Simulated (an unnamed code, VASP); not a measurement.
# Nb in VASP and in the unnamed code

```xyz
1
Lattice="-1.6548 1.6548 1.6548 1.6548 -1.6548 1.6548 1.6548 1.6548 -1.6548" Properties=species:S:1:pos:R:3 pbc="T T T"
Nb    0.0000    0.0000    0.0000
```

Alike in both runs: functional PBE; k mesh 13 × 13 × 13; occupations fermi-dirac, width 0.1 eV; no spin polarisation.

The unnamed code relaxed the structure, and its values are those at the end. VASP's run is a single point on that final structure, the one shown.

|  | VASP | unnamed code |
| --- | --- | --- |
| version | VASP 6.6.1 | unnamed code |
| potentials or method | VASP PAW PBE potentials, release 64 (Nb_sv) | plane waves (420 eV) with PAW (set soft_1), scalar-relativistic |
| plane-wave cutoff (eV) | 500 | 420 |
| valence electrons in the cell | 13 | 13 |

|  | VASP | unnamed code | unnamed code less VASP |
| --- | --- | --- | --- |
| pressure (GPa) | -0.4 | 0.0 | +0.36 |

How long it took:

|  | VASP | unnamed code |
| --- | --- | --- |
| wall time | not given | 1.8 s |
| run on | 1 core | 2 threads |
| processor | Intel Xeon 8481C | AMD EPYC 7R43 (Zen 3) |
| launch command | `mpirun -np 1 vasp_std > vasp.out` | `dft run input.yaml --threads 2 --pin off --max-ram 5120MiB --backend cpu --events-out ev --progress --plain --runs-dir out` |

Each run was timed once on a shared host, so it is rough. The unnamed code's time covers its whole relaxation, of 4 steps. The unnamed code was a development build. These times show the scale of the cost.
